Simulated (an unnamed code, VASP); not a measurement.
## SnO: VASP beside the unnamed code

```
Sn O
1.0
     3.89697   -0.00001    0.00000
     0.00001    3.89697    0.00000
     0.00000    0.00000   30.63492
Sn O
2 2
Direct
  0.75000 0.25000 0.46225
  0.25000 0.75000 0.53775
  0.25000 0.25000 0.50000
  0.75000 0.75000 0.50000
```

Change from the starting cell: biaxial strain +0.020, atoms relaxed.

Alike in both runs: functional PBE; dispersion D3(BJ); k mesh 6 × 6 × 1; occupations gaussian, width 0.02 eV; no spin polarisation.

The unnamed code relaxed the structure, and its values are those at the end. VASP's run is a single point on that final structure, the one shown.

|  | VASP | unnamed code |
| --- | --- | --- |
| version | VASP 6.6.1 | unnamed code |
| potentials or method | VASP PAW PBE potentials, release 64 (Sn_d, O_h) | scalar-relativistic, plane waves, PAW |
| plane-wave cutoff (eV) | 1000 | 420 |
| valence electrons in the cell | 40 | 40 |

The unnamed code gave:

* gap on the k mesh at the Fermi level (eV): 2.86
* least direct gap on the mesh (eV): 2.88
* rms of the force components (eV/Å): 0.003

Estimate VASP's values.

gap on the k mesh at the Fermi level (eV): 2.81; least direct gap on the mesh (eV): 2.83; rms of the force components (eV/Å): 0.032.

The unnamed code's warnings: stress scf threshold loose, structure snapped to symmetry, xc potential rough in thin density.

Run times:

- unnamed code: 44 s of wall time on 2 threads of an Arm Neoverse N1, started by `dft run input.yaml --threads 2 --pin off --max-ram 5120MiB --backend cpu --events-out ev --progress --plain --runs-dir out`.

Each time is that of a single run on a host shared with other jobs, which can slow it. The unnamed code's time covers its whole relaxation, of 4 steps. The unnamed code was a development build.
